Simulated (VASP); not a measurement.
SiO2: single point with LDA

Crystal: SiO2.

```xyz
12
Lattice="0.0000 4.5578 7.1216 2.2768 0.0000 7.1216 2.4435 4.6410 -0.0533" Properties=species:S:1:pos:R:3 pbc="T T T"
Si    3.5643    6.9104    7.9739
Si    2.4065    4.6199    4.4005
Si    2.3360    4.5881    9.7635
Si    3.4938    6.8786   13.3369
O     1.8118    5.7493    5.3079
O     1.7284    3.4287    8.8953
O     2.9502    5.7493    8.8687
O     2.9502    3.4704    5.3079
O     2.2993    1.6899    7.1061
O     2.3783    7.5071    7.1061
O     1.2453    3.9914    3.5097
O     1.1575    0.6098    3.5630
```

This cell differs from its parent crystal: biaxial strain in the a-b plane: -3.0 %.

```json
{"Program": "VASP 6.6.1", "Task": "single point", "Functional": "LDA", "Potentials or basis": "VASP PAW LDA potentials, release 64 (Si, O)", "Cutoff": "520 eV", "k mesh": "6 × 6 × 6", "Occupations": "gaussian, width 0.02 eV", "Spin": "no spin polarisation"}
```

```
Pressure               : 8.3 GPa
Largest force          : 0.919 eV/Å
Band gap on the k mesh : 5.73 eV
```

Forces in eV/Å, atoms in the order of the input:
```
Si   0.192 -0.580  0.037
Si   0.524  0.274 -0.703
Si  -0.192  0.580 -0.037
Si  -0.524 -0.274  0.703
O    0.000  0.000  0.000
O    0.000  0.000  0.000
O    0.000  0.000  0.000
O    0.000  0.000  0.000
O    0.330 -0.179 -0.266
O   -0.209  0.551 -0.067
O    0.209 -0.551  0.067
O   -0.330  0.179  0.266
```

Stress tensor (GPa, compression positive):
```
 5.88 -2.88  3.79
-2.88  9.83  1.11
 3.79  1.11  9.06
```

Levels at points of the mesh, in eV from the valence-band top:
| k point | band 28 | band 29 | band 30 | band 31 | band 32 | band 33 | band 34 | band 35 | band 36 | band 37 |
| --- | --- | --- | --- | --- | --- | --- | --- | --- | --- | --- |
| (0.00, 0.00, 0.00) | -0.93 | -0.66 | -0.40 | -0.02 | 0.00 | 5.73 | 8.23 | 8.42 | 8.67 | 8.90 |
| (0.50, 0.00, 0.00) | -0.99 | -0.68 | -0.58 | -0.36 | -0.23 | 8.16 | 8.78 | 9.13 | 9.64 | 9.65 |
| (0.00, 0.50, 0.00) | -1.01 | -0.66 | -0.56 | -0.34 | -0.23 | 8.14 | 8.80 | 9.31 | 9.48 | 9.73 |
| (0.50, 0.50, 0.00) | -0.79 | -0.72 | -0.69 | -0.20 | -0.16 | 6.89 | 6.97 | 8.68 | 8.85 | 9.28 |
| (0.00, 0.00, 0.50) | -0.93 | -0.59 | -0.58 | -0.33 | -0.23 | 8.22 | 8.73 | 9.33 | 9.66 | 9.72 |
| (0.50, 0.00, 0.50) | -1.43 | -0.92 | -0.89 | -0.31 | -0.30 | 7.83 | 8.02 | 9.41 | 9.57 | 10.02 |
| (0.00, 0.50, 0.50) | -1.31 | -0.96 | -0.94 | -0.13 | -0.10 | 8.29 | 8.34 | 9.00 | 9.05 | 9.78 |
| (0.50, 0.50, 0.50) | -0.96 | -0.59 | -0.59 | -0.33 | -0.25 | 8.25 | 8.78 | 9.42 | 9.65 | 9.69 |

Run time: 10 min on 1 thread of Intel(R) Xeon(R) 6975P-C (Granite Rapids), on a shared host, peak memory 0.64 GiB.

Caveat: the cell differs from its parent crystal (biaxial strain in the a-b plane: -3.0 %); the cell stands under pressure. A k mesh can miss the band edges.
